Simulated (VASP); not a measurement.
Wanted: the native input for a VASP 6.6.1 run.

| Item | Value |
| --- | --- |
| Task | single point |
| Functional | PBE |
| Potentials or basis | VASP PAW PBE potentials, release 64 (Ca_sv) |
| Cutoff | 520 eV |
| k mesh | 3 × 3 × 2 |
| Occupations | methfessel-paxton, width 0.014 eV |
| Spin | collinear spin |
| Starting moments | [0.42, 0.42] μB |
| Dipole correction | no |
| Further INCAR settings | ALGO = Fast; EDIFF = 1e-06; NBANDS = 21 |

The structure of Ca lies in POSCAR:

```
Ca
1.0
    1.9712759950     -3.3954901800      0.0000000000
    1.9712759950      3.3954901800      0.0000000000
    0.0000000000      0.0000000000      6.5091117400
Ca
2
Direct
    0.8355866000      0.1644134000      0.2500000000
    0.1644134000      0.8355866000      0.7500000000
```

These files were run (other wordings do the same):

INCAR

```
SYSTEM = Ca
PREC = Accurate
ENCUT = 520
EDIFF = 1E-6
ISMEAR = 1
SIGMA = 0.014
LREAL = .FALSE.
LASPH = .TRUE.
NELM = 150
ALGO = Fast
ISIF = 2
LWAVE = .FALSE.
LCHARG = .FALSE.
ISPIN = 2
MAGMOM = 0.42 0.42
LORBIT = 11
GGA = PE
NBANDS = 21
```

KPOINTS

```
regular mesh
0
G
  3 3 2
  0 0 0
```

Potentials or basis: VASP PAW PBE potentials, release 64 (Ca_sv).

The run is started by

```console
$ cat potpaw_PBE.64/Ca_sv/POTCAR > POTCAR
$ mpirun -np 1 vasp_std > vasp.out
```

Results of the run:

The pressure is -0.5 GPa and the largest force is 0.020 eV/Å. The net moment is 1.00 μB per cell, the site moments are Ca +0.11 μB and the valence electrons inside the program's atomic spheres are Ca 8.08.

Caveat: the k points lie up to 0.61 Å⁻¹ apart.

It took 31 s on 1 thread of AMD EPYC 9R45 96-Core Processor (Zen 5) (shared host), peak memory 0.2 GiB.
